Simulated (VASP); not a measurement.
# AlCo (zincblende type) (F-43m) in VASP: relaxation of cell and atoms with PBE

Aim: the relaxation of cell and atoms of AlCo (zincblende type) with PBE.

All numbers are computed with VASP 6.6.1; they aren't measurements. Logs are shortened: lines on timing, memory, paths and dates and some standing lists are left out, and cuts for length are marked.

### 1 The cell of the first run

The structure is cubic, space group F-43m (No. 216). Conventional cell: a = 4.926 Å, b = 4.926 Å, c = 4.926 Å, α = 90.00°, β = 90.00°, γ = 90.00°. Within 2.8 Å of Co (site symmetry -43m) lie 4 Al at 2.13 Å. Within 2.8 Å of Al (site symmetry -43m) lie 4 Co at 2.13 Å.

### 2 Relaxation of cell and atoms, PBE, target pressure 25 GPa, at which the enthalpy is minimised

Contents of INCAR:

```
SYSTEM = AlCo
ALGO = Normal
EDIFF = 1E-6
EDIFFG = -0.005
ENCUT = 600
GGA = PE
IBRION = 2
ISIF = 3
ISMEAR = -1
LASPH = .TRUE.
LCHARG = .FALSE.
LREAL = .FALSE.
LWAVE = .FALSE.
NELM = 100
NSW = 32
PREC = Accurate
PSTRESS = 250.0
SIGMA = 0.08
```

Contents of KPOINTS:

```
k-points
0
G
  13 13 13
  0 0 0
```

Contents of POSCAR:

```
AlCo
1.0
    0.0000000000      2.4631172354      2.4631172354
    2.4631172354      0.0000000000      2.4631172354
    2.4631172354      2.4631172354      0.0000000000
Co Al
1 1
Direct
    0.0000000000      0.0000000000      0.0000000000
    0.2500000000      0.2500000000      0.2500000000
```

Potentials or basis: VASP PAW PBE potentials, release 64 (Co, Al).

Launch:

```bash
$ cat potpaw_PBE.64/Co/POTCAR potpaw_PBE.64/Al/POTCAR > POTCAR
$ mpirun -np 1 vasp_std > vasp.out
```

OUTCAR:

```text
SYSTEM = AlCo
   EDIFF = 1E-6
   EDIFFG = -0.005
   ENCUT = 600
   GGA = PE
   IBRION = 2
   ISIF = 3
   ISMEAR = -1
   LASPH = .TRUE.
   LREAL = .FALSE.
   NELM = 100
   NSW = 32
   PREC = Accurate
   PSTRESS = 250.0

 ion  position               nearest neighbor table
   1  0.000  0.000  0.000-   2 2.13   2 2.13   2 2.13   2 2.13
   2  0.250  0.250  0.250-   1 2.13   1 2.13   1 2.13   1 2.13

  LATTYP: Found a face centered cubic cell.
 ALAT       =     4.9262344708

  Lattice vectors:

 A1 = (   0.0000000000,   2.4631172354,   2.4631172354)
 A2 = (   2.4631172354,   0.0000000000,   2.4631172354)
 A3 = (   2.4631172354,   2.4631172354,   0.0000000000)

Analysis of symmetry for initial positions (statically):
=====================================================================
 Subroutine PRICEL returns:
 Original cell was already a primitive cell.

 Routine SETGRP: Setting up the symmetry group for a
 face centered cubic supercell.

 Subroutine GETGRP returns: Found 24 space group operations
 (whereof 24 operations were pure point group operations)
 out of a pool of 48 trial point group operations.

The static configuration has the point symmetry T_d .

Analysis of symmetry for dynamics (positions and initial velocities):
=====================================================================
 Subroutine PRICEL returns:
 Original cell was already a primitive cell.

 Routine SETGRP: Setting up the symmetry group for a
 face centered cubic supercell.

 Subroutine GETGRP returns: Found 24 space group operations
 (whereof 24 operations were pure point group operations)
 out of a pool of 48 trial point group operations.

The dynamic configuration has the point symmetry T_d .

 Subroutine INISYM returns: Found 24 space group operations
 (whereof 24 operations are pure point group operations),
 and found     1 'primitive' translations

----------------------------------------------------------------------------------------

                                     Primitive cell

  volume of cell :      29.8872

  direct lattice vectors                    reciprocal lattice vectors
     0.000000000  2.463117235  2.463117235    -0.202994804  0.202994804  0.202994804
     2.463117235  0.000000000  2.463117235     0.202994804 -0.202994804  0.202994804
     2.463117235  2.463117235  0.000000000     0.202994804  0.202994804 -0.202994804

  length of vectors
     3.483373800  3.483373800  3.483373800     0.351597314  0.351597314  0.351597314

[... 95 lines left out ...]
   ISMEAR =    -1;   SIGMA  =   0.08  broadening in eV -4-tet -1-fermi 0-gaus
   EFERMI_NEDOS =   21; number of points for ismear=-14 and -15
   IALGO  =     38    algorithm
   IMIX   =      4    mixing-type and parameters
     AMIX     =   0.40;   BMIX     =  1.00
     AMIX_MAG =   1.60;   BMIX_MAG =  1.00
  volume/ion in A,a.u.               =      14.94       100.84
  Fermi-wavevector in a.u.,A,eV,Ry     =   1.207740  2.282298 19.845951  1.458636
  Thomas-Fermi vector in A             =   2.343369
   LORBIT       =      0    0 simple, 1 ext, 2 COOP (PROOUT), +10 PAW based schemes
   GGA     = PE    functional components
   LHFCALC =     F    Hartree Fock is set to
   AEXX    =    0.0000 exact exchange contribution
   IVDW    =     0    specifies the selected vdW correction
   LEPSILON=     F    determine dielectric tensor
   LRPA    =     F    only Hartree local field effects (RPA)
 conjugate gradient relaxation of ions
 non-spin polarized calculation
  energy-cutoff  :      600.00
  volume of cell :       29.89
 maximum number of plane-waves:      1010
   NGX = 13   NGY = 13   NGZ = 13

--------------------------------------- Ionic step        1  -------------------------------------------

 number of electron      11.9999997 magnetization

 Free energy of the ion-electron system (eV)
  ---------------------------------------------------
  ext. energy  EPLUGINS =         0.00000000
  ---------------------------------------------------
  free energy    TOTEN  =        -8.39906205 eV

  energy without entropy =       -8.37619466  energy(sigma->0) =       -8.38762836

------------------------ aborting loop because EDIFF is reached ----------------------------------------

  FORCE on cell =-STRESS in cart. coord.  units (eV):
  Direction    XX          YY          ZZ          XY          YZ          ZX
  --------------------------------------------------------------------------------------
  -------------------------------------------------------------------------------------
  Total        4.6481304      4.6481304      4.6481304      0.0000000      0.0000000     -0.0000000
  in kB      249.1745236    249.1745236    249.1745236      0.0000000      0.0000000     -0.0000000
  external PRESSURE =      -0.8254764 kB  Pullay stress =     250.0000000 kB
[... 63 lines left out ...]
--------------------------------------- Ionic step        3  -------------------------------------------

 number of electron      11.9999996 magnetization

 Free energy of the ion-electron system (eV)
  ---------------------------------------------------
  ext. energy  EPLUGINS =         0.00000000
  ---------------------------------------------------
  free energy    TOTEN  =        -8.39795720 eV

  energy without entropy =       -8.37511132  energy(sigma->0) =       -8.38653426

 E-fermi :   6.6403     XC(G=0): -10.7887

 val. band max:        6.6308017447   @ k =  -0.3077   0.4615   0.1538
 cond. band min:       6.6668066441   @ k =  -0.4615   0.1538   0.0000
 fundamental gap:      0.0360048993
 Fermi energy:         6.6402995348

 k-point     1 :       0.0000    0.0000    0.0000
  band No.  band energies     occupation
      1      -1.8562      2.00000
      2       5.0885      2.00000
      3       5.0885      2.00000
      4       5.0885      2.00000
      5       5.9725      1.99953
      6       5.9725      1.99953
      7      15.3823      0.00000
      8      15.3823      0.00000
      9      15.3823      0.00000
     10      16.8563      0.00000
[... 287 lines left out ...]
 k-point    24 :       0.4615    0.1538    0.0000
  band No.  band energies     occupation
      1       1.3278      2.00000
      2       3.9672      2.00000
      3       5.0968      2.00000
      4       5.3670      2.00000
      5       6.1394      1.99619
      6       6.2334      1.98772
      7       7.1105      0.00559
      8      11.7086      0.00000
      9      11.8989      0.00000
     10      15.1296      0.00000

 [... further k-points ...]

------------------------ aborting loop because EDIFF is reached ----------------------------------------

  FORCE on cell =-STRESS in cart. coord.  units (eV):
  Direction    XX          YY          ZZ          XY          YZ          ZX
  --------------------------------------------------------------------------------------
  -------------------------------------------------------------------------------------
  Total        4.6678224      4.6678224      4.6678224     -0.0000000      0.0000000     -0.0000000
  in kB      250.2894735    250.2894735    250.2894735     -0.0000000      0.0000000     -0.0000000
  external PRESSURE =       0.2894735 kB  Pullay stress =     250.0000000 kB
[... 21 lines left out ...]
  energy  without entropy=       -8.3751113185  energy(sigma->0) =       -8.38653426

  enthalpy is  TOTEN    =        -3.7355333515 eV   P V=        4.6624238480

 reached required accuracy - stopping structural energy minimisation
```

OSZICAR:

```text
N       E                     dE             d eps       ncg     rms          rms(c)
DAV:   1     0.441763165004E+02    0.44176E+02   -0.58526E+03  1688   0.134E+03
DAV:   2    -0.713619848082E+01   -0.51313E+02   -0.49082E+02  1684   0.196E+02
DAV:   3    -0.874800918910E+01   -0.16118E+01   -0.15853E+01  1952   0.463E+01
[... 18 lines left out ...]
DAV:   1    -0.839812208219E+01   -0.42682E-02   -0.23570E-03  1832   0.824E-01    0.119E-01
DAV:   2    -0.839857523939E+01   -0.45316E-03   -0.93575E-03  1878   0.134E+00    0.210E-01
DAV:   3    -0.839796024907E+01    0.61499E-03   -0.45684E-03  1864   0.959E-01    0.172E-02
DAV:   4    -0.839795742553E+01    0.28235E-05   -0.24436E-05  1728   0.462E-02    0.554E-03
DAV:   5    -0.839795719946E+01    0.22607E-06   -0.15878E-06   892   0.160E-02
   3 F= -.37355334E+01 E0= -.37241104E+01  d E =-.192533E-06
```

CONTCAR:

```text
AlCo
   1.00000000000000
     0.0000000000000000    2.4629226716444039    2.4629226716444039
     2.4629226716444039    0.0000000000000000    2.4629226716444039
     2.4629226716444039    2.4629226716444039    0.0000000000000000
  Co              Al
     1     1
Direct
     0.0000000000000000    0.0000000000000000    0.0000000000000000
     0.2500000000000000    0.2500000000000000    0.2500000000000000

  0.00000000E+00  0.00000000E+00  0.00000000E+00
  0.00000000E+00  0.00000000E+00  0.00000000E+00
```

It took 29 s on 1 thread of Intel Xeon 6975P-C (Granite Rapids), shared host; peak memory 0.18 GiB.

Results:

```
Free energy                                                : -8.3980 eV
Relaxed volume                                             : 14.94 Å³/atom
Relaxed cell                                               : a = 3.483 Å, b = 3.483 Å, c = 3.483 Å, α = 60.00°, β = 60.00°, γ = 60.00°
Space group after relaxing (to 0.1 Å)                      : F-43m (No. 216)
Energy change on relaxing (the run minimises the enthalpy) : +0.6 meV/atom
Ionic steps                                                : 3
Pressure after relaxing                                    : 25.0 GPa
```

The path:
| step | energy change (eV) | largest force (eV/Å) | pressure (GPa) | volume (Å³) |
| --- | --- | --- | --- | --- |
| 1 | 0.0000 | 0.0000 | 24.92 | 29.89 |
| 2 | 0.0052 | 0.0000 | 25.15 | 29.85 |
| 3 | 0.0011 | 0.0000 | 25.03 | 29.88 |

Final structure:
```xyz
2
Lattice="0.0000 2.4629 2.4629 2.4629 0.0000 2.4629 2.4629 2.4629 0.0000" Properties=species:S:1:pos:R:3 pbc="T T T"
Co    0.0000    0.0000    0.0000
Al    1.2315    1.2315    1.2315
```

Levels at points of the mesh, in eV from the Fermi level:
| k point | band 4 | band 5 | band 6 | band 7 | band 8 | band 9 |
| --- | --- | --- | --- | --- | --- | --- |
| (0.00, 0.00, 0.00) | -1.55 | -0.67 | -0.67 | 8.74 | 8.74 | 8.74 |

Caveat: the cell is relaxed towards a set pressure, so the run minimises the enthalpy, not the energy; the run has no spin polarisation. Spin polarisation is off, so any magnetic state and its effect on volume and gap are missing.
